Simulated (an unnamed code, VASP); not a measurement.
Cs: VASP beside the unnamed code

```
Cs
1.0
    -3.12847    3.12847    3.12847
     3.12847   -3.12847    3.12847
     3.12847    3.12847   -3.12847
Cs
1
Cartesian
  0.0000 0.0000 0.0000
```

Alike in both runs: task relaxation of cell and atoms; functional PBEsol; dispersion D3(BJ); k mesh 6 × 6 × 6; occupations fermi-dirac, width 0.05 eV; no spin polarisation.

```csv
,VASP,unnamed code
version,VASP 6.6.1,unnamed code
potentials or method,"VASP PAW PBE potentials, release 64 (Cs_sv)",unnamed-code PAW
plane-wave cutoff (eV),600,420
valence electrons in the cell,9,9
```

|  | VASP | unnamed code | unnamed code less VASP |
| --- | --- | --- | --- |
| gap on the k mesh at the Fermi level, each at its own relaxed structure (eV) | none | none | - |
| relaxed volume (Å³/atom) | 100.17 | 99.58 | -0.593 |
| relaxed cell length with the largest relative difference (Å) | 5.067 | 5.057 | -0.0100 |

VASP's potentials were made for PBE, not for PBEsol. A gap of «none» marks a metal or a gap that the smearing closes.

Neither program's run includes spin-orbit coupling. Noted on VASP's run: the volume moved by over 15 %. Noted on the unnamed code's run: the volume moved by over 15 %; the plane-wave basis is chosen anew once the cell has moved, so the energies of steps on either side of that aren't comparable.

Cost of the runs:

|  | VASP | unnamed code |
| --- | --- | --- |
| wall time | not given | 5.1 s |
| run on | 1 core | 2 threads |
| processor | Intel Xeon Platinum 8375C (Ice Lake) | Arm Neoverse V1 |
| launch command | `mpirun -np 1 vasp_std > vasp.out` | `dft run input.yaml --threads 2 --pin off --max-ram 5632MiB --backend cpu --events-out ev --progress --plain --runs-dir out` |

Each time is that of a single run on a shared host, so it is rough. The unnamed code's time covers its whole relaxation, of 6 steps. The unnamed code was a development build.
